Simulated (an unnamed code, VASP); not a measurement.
# One calculation of Bi, two programs

The input POSCAR:

```
Bi
1.0
    3.5967762822      0.0000000000      0.0000000000
   -1.7983881411      3.1148996321      0.0000000000
    0.0000000000      0.0000000000     12.0594769772
Bi
4
Direct
    0.0000000000      1.0000000000      0.0000000000
    0.0000000000      1.0000000000      0.5000000000
    0.3333333333      0.6666666667      0.2500000000
    0.6666666667      0.3333333333      0.7500000000
```

INCAR.step1

```
ALGO = Normal ; EDIFF = 1E-4
ENCUT = 520 ; GGA = PE
ISMEAR = -1 ; LASPH = True
LCHARG = False ; LREAL = False
LWAVE = True ; NBANDS = 38
NELM = 80 ; PREC = Accurate
SIGMA = 0.1
```

Contents of INCAR.step2:

```
ALGO = Normal ; EDIFF = 1E-7
ENCUT = 520 ; ISIF = 2
ISMEAR = -1 ; ISTART = 1
LASPH = True ; LCHARG = True
LELF = True ; LMIXTAU = True
LREAL = False ; LVHAR = True
LWAVE = False ; METAGGA = R2SCAN
NBANDS = 38 ; NELM = 80
PREC = Accurate ; SIGMA = 0.1
```

KPOINTS

```
k-points
0
Gamma
  12 12 3
```

Input for the unnamed code:

```yaml
crystal:
  lattice:
    - [3.5967762822, 0.0, 0.0]
    - [-1.7983881411, 3.1148996321, 0.0]
    - [0.0, 0.0, 12.0594769772]
  atoms:
    - { symbol: Bi, position: [0.0, 1.0, 0.0] }
    - { symbol: Bi, position: [0.0, 1.0, 0.5] }
    - { symbol: Bi, position: [0.3333333333, 0.6666666667, 0.25] }
    - { symbol: Bi, position: [0.6666666667, 0.3333333333, 0.75] }
hamiltonian:
  xc: r2scan
  pseudopotentials:
    kind: paw
    paw:
      Bi: "pseudopotentials/Bi.paw"
basis:
  ecutwfc: 500
  fft_grid_basis: typed
kpoints:
  mp_grid: { grid: [12, 12, 3], shift: [0, 0, 0] }
magnetization:
  spin_polarized: false
scf:
  occupations: { method: fermi_dirac, width: 0.1 }
  lower_state_search: "off"
output:
  stress: true
```

Alike in both runs: task single point; functional r2SCAN; k mesh 12 × 12 × 3; occupations fermi-dirac, width 0.1 eV; no spin polarisation.

```csv
,VASP,unnamed code
version,VASP 6.6.1,unnamed code
potentials or method,"VASP PAW PBE potentials, release 64 (Bi_d)","plane waves (500 eV) with PAW, scalar-relativistic"
plane-wave cutoff (eV),520,500
valence electrons in the cell,60,60
```

|  | VASP | unnamed code | unnamed code less VASP |
| --- | --- | --- | --- |
| pressure (GPa) | -3.7 | -3.7 | +0.04 |
| traceless stress, the component that is largest in VASP (GPa) | 0.36 | 0.36 | +0.002 |

VASP's potentials were made for PBE, not for r2SCAN. The functional is the same, so the differences come from potentials, cutoffs and numerics.

Spin-orbit coupling is off throughout.

Run times:

|  | unnamed code | VASP |
| --- | --- | --- |
| wall time | 31 s | not given |
| run on | 1 thread | 1 core |
| processor | Intel Xeon Platinum 8259CL (Skylake/Cascade Lake) | Intel Xeon 6975P-C (Granite Rapids) |
| launch command | `dft run input.yaml --threads 1 --pin off --max-ram 3584MiB --backend cpu --events-out ev --progress --plain --runs-dir out` | `mpirun -np 1 vasp_std > vasp.out` |

Each run was timed once on a shared host, so it is rough. A time includes anything else that the run computed. The unnamed code was a development build. These times show the scale of the cost.
